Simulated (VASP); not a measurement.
ZrSi7: single point with PBE

The system is ZrSi7.

```
CELL_PARAMETERS angstrom
3.81745 2.20400 2.56242
-3.81745 2.20400 2.56242
0.00000 -4.40801 2.56242
ATOMIC_POSITIONS crystal
Zr 0.71259 0.71259 0.71259
Si 0.19932 0.86134 0.52617
Si 0.52617 0.19932 0.86134
Si 0.86134 0.52617 0.19932
Si 0.52617 0.86134 0.19932
Si 0.86134 0.19932 0.52617
Si 0.19932 0.52617 0.86134
Si 0.07658 0.07658 0.07658
```

The cell was generated, and may not be a known phase.

| Property | Result |
| --- | --- |
| Program | VASP 6.6.1 |
| Task | single point |
| Functional | PBE |
| Potentials or basis | VASP PAW PBE potentials, release 64 (Zr_sv, Si) |
| Cutoff | 500 eV |
| k mesh | 3 × 3 × 3 |
| Occupations | gaussian, width 0.1 eV |
| Spin | no spin polarisation |
| Dipole correction | no |
| Further INCAR settings | ALGO = Normal; EDIFF = 1e-06; NBANDS = 30 |

| Quantity | Value |
| --- | --- |
| Pressure | 0.0 GPa |
| Largest force | 0.027 eV/Å |
| Band gap on the k mesh | zero (bands 20 and 21 overlap by 1.49 eV) |

Forces on the atoms (eV/Å):
```
Zr   0.000  0.000  0.027
Si   0.001 -0.009 -0.001
Si   0.008  0.005 -0.001
Si  -0.008  0.004 -0.001
Si   0.008  0.004 -0.001
Si  -0.001 -0.009 -0.001
Si  -0.008  0.005 -0.001
Si   0.000  0.000 -0.021
```

Stress tensor (GPa, compression positive):
```
 0.01  0.00  0.00
 0.00  0.01  0.00
 0.00  0.00 -0.10
```

Levels at points of the mesh, in eV from the Fermi level:
```tsv
k point	band 18	band 19	band 20	band 21	band 22	band 23
(0.00, 0.00, 0.00)	-1.91	-1.91	-1.35	-1.35	0.15	1.31
```

Run time: 26 s on 1 thread of Intel Xeon 8481C (shared host), peak memory 0.24 GiB.

Caveat: the k points lie up to 0.42 Å⁻¹ apart, too coarse for converged energies and pressures of a metal.
